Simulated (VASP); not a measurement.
A run of VASP 6.6.1:

File INCAR:

```
ALGO = Normal
DIPOL = 0.5 0.5 0.292
EDIFF = 1E-6
ENCUT = 520
GGA = PE
GGA_COMPAT = False
IDIPOL = 3
ISIF = 2
ISMEAR = 0
ISPIN = 2
IVDW = 12
LASPH = True
LCHARG = True
LDIPOL = True
LELF = True
LMAXMIX = 4
LORBIT = 11
LREAL = False
LVACPOTAV = True
LVHAR = True
LWAVE = False
MAGMOM = 0 0 0 1
NBANDS = 24
NELM = 200
NELMDL = -8
PREC = Accurate
SIGMA = 0.05
```

The input KPOINTS:

```
k-points
0
Gamma
  9 9 1
```

Contents of POSCAR:

```
HfHO2
1.0
    3.2429183338      0.0000000000      0.0000000000
   -1.6214591669      2.8084496594      0.0000000000
    0.0000000000      0.0000000000     18.9470812416
Hf O H
1 2 1
Direct
    0.0000000000      0.0000000000      0.2624964002
    0.3333333333      0.6666666667      0.3138784896
    0.6666666667      0.3333333333      0.2111143109
    1.1111111111     -0.1111111111      0.3798517117
```

Potentials or basis: VASP PAW PBE potentials, release 64 (Hf_pv, O, H).

Launch:

```bash
$ cat potpaw_PBE.64/Hf_pv/POTCAR potpaw_PBE.64/O/POTCAR potpaw_PBE.64/H/POTCAR > POTCAR
$ mpirun -np 1 vasp_std > vasp.out
```

Hardware: 1 thread of Oxide Virtual Turin-like Processor (shared host).

Estimate the wall time of this run.

It took 6.7 min on 1 thread of Oxide Virtual Turin-like Processor (shared host), peak memory 0.42 GiB. Counts: scf iterations 30, k points 25.
